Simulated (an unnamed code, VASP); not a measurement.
# WSe2: VASP beside the unnamed code

Contents of INCAR:

```
ALGO     = Normal         # electronic algorithm
EDIFF    = 1E-7           # SCF threshold, eV
ENCUT    = 520            # plane-wave cutoff, eV
GGA      = PE             # functional
ISIF     = 2              # what is computed and relaxed
ISMEAR   = 0              # smearing method
LASPH    = True           # aspherical terms in the spheres
LCHARG   = True           # write CHGCAR
LELF     = True           # ELF
LREAL    = False          # projectors in reciprocal space
LVHAR    = True         
LWAVE    = False          # write WAVECAR
NBANDS   = 35             # bands
NELM     = 60             # most SCF steps
PREC     = Accurate       # precision mode
SIGMA    = 0.05           # smearing width, eV
```

File KPOINTS:

```
k-points
0
Gamma
  9 9 2
```

POSCAR

```
WSe2
1.0
   -3.3206937274      0.0000000000      0.0000000000
   -1.6603468637     -2.8758051261      0.0000000000
   -4.5661199098     -2.6362505591     15.2573262715
W Se
2 4
Direct
    0.2829148333      0.2829148333      0.0550000000
    0.1578981667      0.1578981667      0.5550000000
   -0.0746164305     -0.0746164305      0.4450199235
   -0.1996330972     -0.1996330972      0.9450199235
   -0.2762539028     -0.2762539028      0.6649800765
    0.5154294305      0.5154294305      0.1649800765
```

Input for the unnamed code:

```yaml
crystal:
  lattice:
    - [-3.3206937274, 0.0, 0.0]
    - [-1.6603468637, -2.8758051261, 0.0]
    - [-4.5661199098, -2.6362505591, 15.2573262715]
  atoms:
    - { symbol: W, position: [0.2829148333, 0.2829148333, 0.055] }
    - { symbol: W, position: [0.1578981667, 0.1578981667, 0.555] }
    - { symbol: Se, position: [-0.0746164305, -0.0746164305, 0.4450199235] }
    - { symbol: Se, position: [-0.1996330972, -0.1996330972, 0.9450199235] }
    - { symbol: Se, position: [-0.2762539028, -0.2762539028, 0.6649800765] }
    - { symbol: Se, position: [0.5154294305, 0.5154294305, 0.1649800765] }
basis:
  ecutwfc: 420
kpoints:
  mp_grid: { grid: [9, 9, 2] }
hamiltonian:
  xc: pbe
scf:
  occupations: { method: gaussian, width: 0.05 }
output:
  forces: true
  stress: true
  eigenvalues: true
```

Alike in both runs: task single point; functional PBE; k mesh 9 × 9 × 2; occupations gaussian, width 0.05 eV; no spin polarisation.

|  | VASP | unnamed code |
| --- | --- | --- |
| version | VASP 6.6.1 | unnamed code |
| potentials or method | VASP PAW PBE potentials, release 64 (W_sv, Se) | scalar-relativistic, plane waves, PAW |
| plane-wave cutoff (eV) | 520 | 420 |
| valence electrons in the cell | 52 | 92 |

The unnamed code gave:

* gap on the k mesh at the Fermi level (eV): 1.20
* least direct gap on the mesh (eV): 1.32
* pressure (GPa): 1.8
* traceless stress, the component that is largest in VASP (GPa): -3.72
* rms of the force components (eV/Å): 1.083

Task: Estimate VASP's values.

Result: gap on the k mesh at the Fermi level (eV): 1.20; least direct gap on the mesh (eV): 1.32; pressure (GPa): 2.0; traceless stress, the component that is largest in VASP (GPa): -3.74; rms of the force components (eV/Å): 1.090.

Atom by atom the forces differ by 0.022 eV/Å (rms over components). VASP's potentials hold 52 valence electrons a cell and the unnamed code's 92, so a difference there can come from the potentials and not from the codes.

Spin-orbit coupling is off throughout.

Time and hardware:

- unnamed code: 20 s of wall time on 2 threads of an Intel Xeon at 2.7 GHz, started by `dft run input.yaml --threads 2 --pin off --max-ram 5120MiB --backend cpu --events-out ev --progress --plain --runs-dir out`.

Each time is that of a single run on a shared host, so it is rough. A run may also have computed things that aren't shown. The unnamed code was a development build.
